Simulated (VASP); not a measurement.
# ReW in VASP: a series of runs

ReW is run at these levels: PBE; tasks: single point, relaxation of cell and atoms.

All numbers are computed with VASP 6.6.1; they aren't measurements. Logs are shortened: lines on timing, memory, paths and dates and some standing lists are left out, and cuts for length are marked.

**1. The cell of the first run**

The typed cell holds 4 atoms: a = 4.445 Å, b = 3.147 Å, c = 4.445 Å, α = 90.00°, β = 90.00°, γ = 90.00°.

**2. Single point, PBE**

Input file INCAR:

```
SYSTEM = ReW
  ALGO = Normal
  EDIFF = 1E-7
  ENCUT = 520
  GGA = PE
  ISIF = 2
  ISMEAR = 0
  LASPH = .TRUE.
  LCHARG = .TRUE.
  LELF = .TRUE.
  LREAL = .FALSE.
  LVHAR = .TRUE.
  LWAVE = .FALSE.
  NBANDS = 29
  NELM = 100
  PREC = Accurate
  SIGMA = 0.1
```

Input file KPOINTS:

```
k-points
0
G
  4 6 4
  0 0 0
```

Input file POSCAR:

```
ReW
1.0
    4.4451516388      0.0000000000      0.0000000000
    0.0000000000      3.1469818504      0.0000000000
    0.0000000000      0.0000000000      4.4452500046
Re W
2 2
Direct
    0.7500000000      0.0000000000      0.7499791396
    0.2500000000      0.0000000000      0.2500208604
    0.7500000000      0.5000000000      0.2499766146
    0.2500000000      0.5000000000      0.7500233854
```

Potentials or basis: VASP PAW PBE potentials, release 64 (Re, W_sv).

On the command line:

```
cat potpaw_PBE.64/Re/POTCAR potpaw_PBE.64/W_sv/POTCAR > POTCAR
mpirun -np 1 vasp_std > vasp.out
```

OUTCAR:

```text
SYSTEM = ReW
   EDIFF = 1E-7
   ENCUT = 520
   GGA = PE
   ISIF = 2
   ISMEAR = 0
   LASPH = .TRUE.
   LREAL = .FALSE.
   NELM = 100
   PREC = Accurate

 ion  position               nearest neighbor table
   1  0.750  0.000  0.750-   4 2.72   4 2.72   4 2.72   4 2.72   3 2.72   3 2.72   3 2.72   3 2.72
                             2 3.14   2 3.14   2 3.14   2 3.14
   2  0.250  0.000  0.250-   3 2.72   3 2.72   3 2.72   3 2.72   4 2.72   4 2.72   4 2.72   4 2.72
                             1 3.14   1 3.14   1 3.14   1 3.14
   3  0.750  0.500  0.250-   2 2.72   2 2.72   2 2.72   2 2.72   1 2.72   1 2.72   1 2.72   1 2.72
                             4 3.14   4 3.14   4 3.14   4 3.14
   4  0.250  0.500  0.750-   1 2.72   1 2.72   1 2.72   1 2.72   2 2.72   2 2.72   2 2.72   2 2.72
                             3 3.14   3 3.14   3 3.14   3 3.14

  LATTYP: Found a simple orthorhombic cell.
 ALAT       =     3.1469818504
 B/A-ratio  =     1.4125126391
 C/A-ratio  =     1.4125438963

  Lattice vectors:

 A1 = (   0.0000000000,  -3.1469818504,   0.0000000000)
 A2 = (   4.4451516388,   0.0000000000,   0.0000000000)
 A3 = (   0.0000000000,   0.0000000000,   4.4452500046)

Analysis of symmetry for initial positions (statically):
=====================================================================
 Subroutine PRICEL returns:
 Original cell was already a primitive cell.

 Routine SETGRP: Setting up the symmetry group for a
 simple orthorhombic supercell.

 Subroutine GETGRP returns: Found  8 space group operations
 (whereof  4 operations were pure point group operations)
 out of a pool of  8 trial point group operations.

The static configuration has the point symmetry C_2h.
 The point group associated with its full space group is D_2h.

Analysis of symmetry for dynamics (positions and initial velocities):
=====================================================================
 Subroutine PRICEL returns:
 Original cell was already a primitive cell.

 Routine SETGRP: Setting up the symmetry group for a
 simple orthorhombic supercell.

 Subroutine GETGRP returns: Found  8 space group operations
 (whereof  4 operations were pure point group operations)
 out of a pool of  8 trial point group operations.

The dynamic configuration has the point symmetry C_2h.
 The point group associated with its full space group is D_2h.

 Subroutine INISYM returns: Found  8 space group operations
 (whereof  4 operations are pure point group operations),
 and found     1 'primitive' translations

----------------------------------------------------------------------------------------

                                     Primitive cell

  volume of cell :      62.1838

  direct lattice vectors                    reciprocal lattice vectors
     4.445151639  0.000000000  0.000000000     0.224964204  0.000000000  0.000000000
     0.000000000  3.146981850  0.000000000     0.000000000  0.317764781  0.000000000
     0.000000000  0.000000000  4.445250005     0.000000000  0.000000000  0.224959226

  length of vectors
     4.445151639  3.146981850  4.445250005     0.224964204  0.317764781  0.224959226

  position of ions in fractional coordinates (direct lattice)
     0.750000000  0.000000000  0.749979140
     0.250000000  0.000000000  0.250020860
     0.750000000  0.500000000  0.249976615
     0.250000000  0.500000000  0.750023385

  ion indices of the primitive-cell ions
   primitive index   ion index
                 1           1
                 2           2
                 3           3
                 4           4

----------------------------------------------------------------------------------------

 KPOINTS: k-points

Automatic generation of k-mesh.
 Grid dimensions read from file:
 generate k-points for:    4    6    4

 Generating k-lattice:

  Cartesian coordinates                     Fractional coordinates (reciprocal lattice)
     0.056241051  0.000000000  0.000000000     0.250000000  0.000000000  0.000000000
     0.000000000  0.052960797  0.000000000     0.000000000  0.166666667  0.000000000
     0.000000000  0.000000000  0.056239806     0.000000000  0.000000000  0.250000000

  Length of vectors
     0.056241051  0.052960797  0.056239806

  Shift w.r.t. Gamma in fractional coordinates (k-lattice)
     0.000000000  0.000000000  0.000000000

 Subroutine IBZKPT returns following result:
 ===========================================

 Found     36 irreducible k-points:

 Following reciprocal coordinates:
            Coordinates               Weight
  0.000000  0.000000  0.000000      1.000000
  0.250000  0.000000  0.000000      2.000000
  0.500000  0.000000  0.000000      1.000000
  0.000000  0.166667  0.000000      2.000000
  0.250000  0.166667  0.000000      4.000000
  0.500000  0.166667  0.000000      2.000000
[... 16 lines left out ...]
  0.250000  0.500000  0.250000      4.000000
  0.500000  0.500000  0.250000      2.000000
 [... further k-points ...]
   k-points           NKPTS =     36   k-points in BZ     NKDIM =     36   number of bands    NBANDS=     29
   number of dos      NEDOS =    301   number of ions     NIONS =      4
   total plane-waves  NPLWV =  31104
   dimension x,y,z NGX =    36 NGY =   24 NGZ =   36
   dimension x,y,z NGXF=    72 NGYF=   48 NGZF=   72
   ions per type =               2   2
   NGX,Y,Z   is equivalent  to a cutoff of  13.46, 12.68, 13.46 a.u.
   NGXF,Y,Z  is equivalent  to a cutoff of  26.93, 25.36, 26.93 a.u.
 SYSTEM =  ReW
   PREC   = accura    normal or accurate (medium, high low for compatibility)
   ISTART =      0    job   : 0-new  1-cont  2-samecut
   ICHARG =      2    charge: 1-file 2-atom 10-const
   ISPIN  =      1    spin polarized calculation?
   LNONCOLLINEAR =      F non collinear calculations
   LSORBIT =      F    spin-orbit coupling
   LASPH  =      T    aspherical Exc in radial PAW
   ENCUT  =  520.0 eV  38.22 Ry    6.18 a.u.   8.27  5.85  8.27*2*pi/ulx,y,z
   NELM   =    100;   NELMIN=  2; NELMDL= -5     # of ELM steps
   EDIFF  = 0.1E-06   stopping-criterion for ELM
   LREAL  =      F    real-space projection
   EDIFFG = 0.1E-05   stopping-criterion for IOM
   NSW    =      0    number of steps for IOM
   IBRION =     -1    ionic relax: 0-MD 1-quasi-New 2-CG
   NFREE  =      0    steps in history (QN), initial steepest desc. (CG)
   ISIF   =      2    stress and relaxation
   ISYM   =      2    0-nonsym 1-usesym 2-fastsym
   POTIM  = 0.5000    time-step for ionic-motion
   TEBEG  =    0.0;   TEEND  =   0.0 temperature during run
   PSTRESS=    0.0 pullay stress
   NELECT =      42.0000    total number of electrons
   NUPDOWN=      -1.0000    fix difference up-down
   EMIN   =  10.00;   EMAX   =-10.00  energy-range for DOS
   EFERMI =   0.00;   METHOD = LEGACY
   ISMEAR =     0;   SIGMA  =   0.10  broadening in eV -4-tet -1-fermi 0-gaus
   EFERMI_NEDOS =   21; number of points for ismear=-14 and -15
   IALGO  =     38    algorithm
   IMIX   =      4    mixing-type and parameters
     AMIX     =   0.40;   BMIX     =  1.00
     AMIX_MAG =   1.60;   BMIX_MAG =  1.00
  volume/ion in A,a.u.               =      15.55       104.91
  Fermi-wavevector in a.u.,A,eV,Ry     =   1.436368  2.714341 28.070884  2.063152
  Thomas-Fermi vector in A             =   2.555564
   LORBIT       =      0    0 simple, 1 ext, 2 COOP (PROOUT), +10 PAW based schemes
   GGA     = PE    functional components
   LHFCALC =     F    Hartree Fock is set to
   AEXX    =    0.0000 exact exchange contribution
   IVDW    =     0    specifies the selected vdW correction
   LEPSILON=     F    determine dielectric tensor
   LRPA    =     F    only Hartree local field effects (RPA)
 non-spin polarized calculation
 Gauss-broadening in eV      SIGMA  =   0.10
  energy-cutoff  :      520.00
  volume of cell :       62.18
 maximum number of plane-waves:      1692
 NGX is ok and might be reduce to    36

 number of electron      42.0000010 magnetization

 Free energy of the ion-electron system (eV)
  ---------------------------------------------------
  ext. energy  EPLUGINS =         0.00000000
  ---------------------------------------------------
  free energy    TOTEN  =       -50.38503829 eV

  energy without entropy =      -50.37420974  energy(sigma->0) =      -50.37962402

 E-fermi :  10.1625     XC(G=0): -13.5884

 val. band max:       10.0434591552   @ k =   0.2500   0.1667   0.2500
 cond. band min:      10.1847305466   @ k =   0.0000   0.0000   0.2500
 fundamental gap:      0.1412713914
 Fermi energy:        10.1625310489

 k-point     1 :       0.0000    0.0000    0.0000
  band No.  band energies     occupation
      1     -64.4391      2.00000
      2     -64.4199      2.00000
      3     -28.7484      2.00000
      4     -28.7484      2.00000
      5     -28.5477      2.00000
      6     -28.5396      2.00000
[... 21 lines left out ...]
     28      14.2743      0.00000
     29      14.2960      0.00000

 k-point     2 :       0.2500    0.0000    0.0000
  band No.  band energies     occupation
      1     -64.4358      2.00000
      2     -64.4222      2.00000
      3     -28.7300      2.00000
      4     -28.7186      2.00000
      5     -28.5827      2.00000
      6     -28.5710      2.00000
[... 21 lines left out ...]
     28      13.5104      0.00000
     29      14.5248      0.00000

 k-point     3 :       0.5000    0.0000    0.0000
  band No.  band energies     occupation
      1     -64.4285      2.00000
      2     -64.4285      2.00000
      3     -28.6686      2.00000
      4     -28.6686      2.00000
      5     -28.6456      2.00000
      6     -28.6456      2.00000
[... 21 lines left out ...]
     28      11.6316      0.00000
     29      14.6973      0.00000

 k-point     4 :       0.0000    0.1667    0.0000
  band No.  band energies     occupation
      1     -64.4363      2.00000
      2     -64.4175      2.00000
      3     -28.7494      2.00000
      4     -28.7494      2.00000
      5     -28.6137      2.00000
      6     -28.5773      2.00000
[... 597 lines left out ...]
     28      12.9233      0.00000
     29      12.9560      0.00000

 k-point    23 :       0.2500    0.5000    0.2500
  band No.  band energies     occupation
      1     -64.4238      2.00000
      2     -64.4153      2.00000
      3     -28.7805      2.00000
      4     -28.7554      2.00000
      5     -28.7505      2.00000
      6     -28.6421      2.00000
[... 21 lines left out ...]
     28      13.1656      0.00000
     29      13.4931      0.00000

 k-point    24 :       0.5000    0.5000    0.2500
  band No.  band energies     occupation
      1     -64.4198      2.00000
      2     -64.4198      2.00000
      3     -28.7607      2.00000
      4     -28.7607      2.00000
      5     -28.7177      2.00000
      6     -28.7177      2.00000
[... 21 lines left out ...]
     28      13.0365      0.00000
     29      15.5931      0.00000

 [... further k-points ...]
[... 5 lines left out ...]
  --------------------------------------------------------------------------------------
  -------------------------------------------------------------------------------------
  Total        0.1513757      0.1588890      0.1484882      0.0000000      0.0000000     -0.0000000
  in kB        3.9002249      4.0938065      3.8258280      0.0000000      0.0000000     -0.0000000
  external PRESSURE =       3.9399531 kB  Pullay stress =       0.0000000 kB

 VOLUME and BASIS-vectors are now :
 -----------------------------------------------------------------------------
  energy-cutoff  :      520.00
  volume of cell :       62.18
      direct lattice vectors                 reciprocal lattice vectors
     4.445151639  0.000000000  0.000000000     0.224964204  0.000000000  0.000000000
     0.000000000  3.146981850  0.000000000     0.000000000  0.317764781  0.000000000
     0.000000000  0.000000000  4.445250005     0.000000000  0.000000000  0.224959226

 POSITION                                       TOTAL-FORCE (eV/Angst)
 -----------------------------------------------------------------------------------
      3.33386      0.00000      3.33384         0.000000     -0.000000      0.000354
      1.11129      0.00000      1.11141        -0.000000     -0.000000     -0.000354
      3.33386      1.57349      1.11121         0.000000     -0.000000      0.000824
      1.11129      1.57349      3.33404         0.000000      0.000000     -0.000824
 -----------------------------------------------------------------------------------
    total drift:                                0.000000     -0.000000     -0.000000

  FREE ENERGIE OF THE ION-ELECTRON SYSTEM (eV)
  ---------------------------------------------------
  free  energy   TOTEN  =       -50.3850382919 eV

  energy  without entropy=      -50.3742097446  energy(sigma->0) =      -50.37962402
```

Wall time 1.9 min (1 thread of Intel Xeon 8259CL, shared host); peak memory 0.18 GiB.

What came out:

```yaml
Free_energy: -50.3850 eV
Pressure: 0.4 GPa
Band_gap_on_the_k_mesh: zero (bands 21 and 22 overlap by 2.12 eV)
```

Caveat: spin-orbit coupling is left out, which moves the levels of the heavy elements.

(Continued in part 2 of 2.)

The gap in the log of VASP goes by the Fermi energy; the results here count the filled bands.